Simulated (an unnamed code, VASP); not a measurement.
In3As3H2: VASP beside the unnamed code

```xyz
16
Lattice="8.6439 0.0000 0.0000 0.0000 6.1121 0.0000 0.0000 0.0000 23.7508" Properties=species:S:1:pos:R:3 pbc="T T T"
In    2.1610    3.0561    9.4289
In    6.4829    3.0561    9.4289
In    4.3656   -0.0032   11.6464
In   -0.0436   -0.0032   11.6464
In    6.4829    2.8779   13.7015
In    2.1610    2.5351   13.3052
As    4.3219    1.5280    9.4289
As    0.0000    1.5280    9.4289
As    6.4829    4.4801   11.5891
As    2.1610    4.5456   11.6080
As   -0.0369    1.2531   13.9644
As    4.3589    1.2531   13.9644
H     2.1610    4.0634    8.0015
H     6.4829    3.9985    7.9556
H     4.3150    0.6166    8.2146
H     0.0069    0.6166    8.2146
```

Alike in both runs: task single point; functional PBE; dispersion D3(BJ); k mesh 2 × 3 × 1; occupations gaussian, width 0.1 eV; no spin polarisation.

|  | VASP | unnamed code |
| --- | --- | --- |
| version | VASP 6.6.1 | unnamed code |
| potentials or method | VASP PAW PBE potentials, release 64 (In_d, As, H) | scalar-relativistic, plane waves, PAW |
| plane-wave cutoff (eV) | 520 | 420 |
| valence electrons in the cell | 112 | 172 |

```tsv
	VASP	unnamed code	unnamed code less VASP
gap on the k mesh at the Fermi level (eV)	0.56	0.57	+0.010
least direct gap on the mesh (eV)	0.56	0.57	+0.010
rms of the force components (eV/Å)	0.333	0.325	-0.0088
```

VASP's potentials hold 112 valence electrons a cell and the unnamed code's 172, so a difference there can come from the potentials and not from the codes.

Cost of the runs:

|  | VASP | unnamed code |
| --- | --- | --- |
| wall time | not given | 7 s |
| run on | 1 core | 8 threads |
| processor | Intel Xeon Platinum 8259CL (Skylake/Cascade Lake) | Arm Neoverse V2 |
| launch command | `mpirun -np 1 vasp_std > vasp.out` | `dft run input.yaml --threads 8 --pin off --max-ram 20480MiB --backend cpu --events-out ev --progress --plain --runs-dir out` |

Each run was timed once on a shared host, so it is rough. A time includes anything else that the run computed. The unnamed code was a development build. These times show the scale of the cost.
